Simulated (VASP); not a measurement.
Crystal: B3Pd.

```
B Pd
1.0
     4.62383    0.00000    0.00000
    -2.31191    4.00435    0.00000
     0.00000    0.00000    3.77277
B Pd
6 2
Direct
  0.83905 0.67810 0.25000
  0.16095 0.83905 0.75000
  0.67810 0.83905 0.75000
  0.32190 0.16095 0.25000
  0.83905 0.16095 0.25000
  0.16095 0.32190 0.75000
  0.33333 0.66667 0.25000
  0.66667 0.33333 0.75000
```

The cell was generated, and may not be a known phase.

```yaml
Program: VASP 6.6.1
Task: relaxation of cell and atoms
Functional: PBE
Potentials_or_basis: VASP PAW PBE potentials, release 64 (B, Pd)
Cutoff: 500 eV
k_mesh: 4 × 4 × 4
Occupations: gaussian, width 0.2 eV
Spin: no spin polarisation
```

At the start: pressure 2.8 GPa; volume 8.73 Å³/atom.

How do energy, volume and symmetry change on relaxing?

Over 20 steps the energy falls by 617.1 meV/atom and the volume is 8.85 Å³/atom (+1.3 %); space group P6_3/mmc (No. 194, to 0.1 Å) before and after.

Step by step:
| step | energy change (eV) | largest force (eV/Å) | pressure (GPa) | volume (Å³) |
| --- | --- | --- | --- | --- |
| 1 | 0.0000 | 1.8668 | 2.82 | 69.85 |
| 2 | -1.1974 | 2.6676 | -7.88 | 71.42 |
| 3 | -3.1901 | 1.9781 | -5.55 | 76.26 |
| 4 | -3.2759 | 1.6989 | -13.43 | 74.02 |
| 5 | -3.5511 | 0.5714 | -11.74 | 74.92 |
| 6 | -3.5630 | 0.2139 | -11.01 | 75.14 |
| 7 | -2.3685 | 5.3755 | 28.93 | 66.59 |
| 8 | -3.6785 | 0.7083 | -3.67 | 72.90 |
| 9 | -4.0225 | 0.2279 | 6.72 | 67.86 |
| 10 | -4.0232 | 0.2635 | 7.22 | 67.69 |
| 11 | -4.1991 | 0.7950 | 1.36 | 69.24 |
| 12 | -4.2975 | 0.2206 | -0.13 | 69.78 |
| 13 | -4.7106 | 0.0486 | -2.36 | 70.70 |
| 14 | -4.8242 | 0.0127 | -1.71 | 71.85 |
| 15 | -4.9125 | 0.2840 | -2.44 | 71.59 |
| 16 | -4.8624 | 0.1725 | -2.77 | 71.10 |
| 17 | -4.9230 | 0.2729 | -2.65 | 71.45 |
| 18 | -4.8466 | 0.4096 | 6.46 | 69.44 |
| 19 | -4.9343 | 0.1118 | -0.34 | 70.92 |
| 20 | -4.9367 | 0.0590 | 0.15 | 70.77 |

Final structure:
```yaml
crystal:
  lattice:
    - [5.18678, 0.00000, 0.00000]
    - [-2.59339, 4.49188, 0.00000]
    - [0.00000, 0.00000, 3.03768]
  atoms:
    - { symbol: B, position: [0.87972, 0.75943, 0.25000] }
    - { symbol: B, position: [0.12028, 0.87972, 0.75000] }
    - { symbol: B, position: [0.75943, 0.87972, 0.75000] }
    - { symbol: B, position: [0.24057, 0.12028, 0.25000] }
    - { symbol: B, position: [0.87972, 0.12028, 0.25000] }
    - { symbol: B, position: [0.12028, 0.24057, 0.75000] }
    - { symbol: Pd, position: [0.33333, 0.66667, 0.25000] }
    - { symbol: Pd, position: [0.66667, 0.33333, 0.75000] }
```

Caveat: the k points lie up to 0.52 Å⁻¹ apart in the final cell, too coarse for converged energies and pressures of a metal; a cell axis changed by over 15 % at a fixed basis, so the end point is rough; the relaxation stopped at a loose force limit of 0.08 eV/Å, so its end isn't a converged minimum.

Cost: the PBE cell relaxation behind this (8 atoms in its input) took 8.7 min of wall time on one MPI rank of Intel Xeon (Emerald Rapids). The command was `mpirun -np 1 vasp_std > vasp.out`. The host was shared with other jobs, which can slow a run.
